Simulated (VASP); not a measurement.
Runs of VASP 6.6.1 on Cr. The structure is that of space group Im-3m (No. 229), or close to it. The cells are those of the table. 

```csv
task,cell,k mesh,smearing,gap on the mesh (eV),pressure (GPa)
relaxation of cell and atoms,"relaxed from a = 2.498 Å, angles 109.5°, 1 atom",15 × 15 × 15,fermi-dirac 0.1 eV,none,0.0
single point,"a = 2.364 Å, angles 109.5°, 1 atom",25 × 25 × 25,fermi-dirac 0.1 eV,none,42.3
single point,"a = 2.562 Å, angles 109.5°, 1 atom",25 × 25 × 25,fermi-dirac 0.1 eV,none,(a)
single point,"a = 2.467 Å, angles 109.5°, 1 atom",15 × 15 × 15,gaussian 0.3 eV,none,-0.6
single point,"a = 2.467 Å, angles 109.5°, 1 atom",15 × 15 × 15,gaussian 1 eV,none,3.7
```

Alike in all rows: level PBE; potentials or basis VASP PAW PBE potentials, release 64 (Cr_pv); no spin polarisation; cutoff (eV) 500.

Task: Fill in the values left out.

Result: (a) -23.3.

Caveats: the run has no spin polarisation; the cell stands under pressure (at least some runs); so wide a smearing shifts energies and pressures (at least some runs); an empty level that is flat over the whole mesh can mark a ghost state of the potentials, or a narrow d or f band (at least some runs); the cell stands under tension (at least some runs).

A gap of «none» marks levels without a gap at the run's occupations.

Wall time of the runs: PBE single point (4 runs), 11 to 58 s each; PBE cell relaxation, 40 s. They ran on one MPI rank of AMD EPYC (Zen 3) or Intel Xeon 8481C. Launch command: `mpirun -np 1 vasp_std > vasp.out`. Each time covers all that its run computed. The machines were shared with other jobs, which can slow a run.
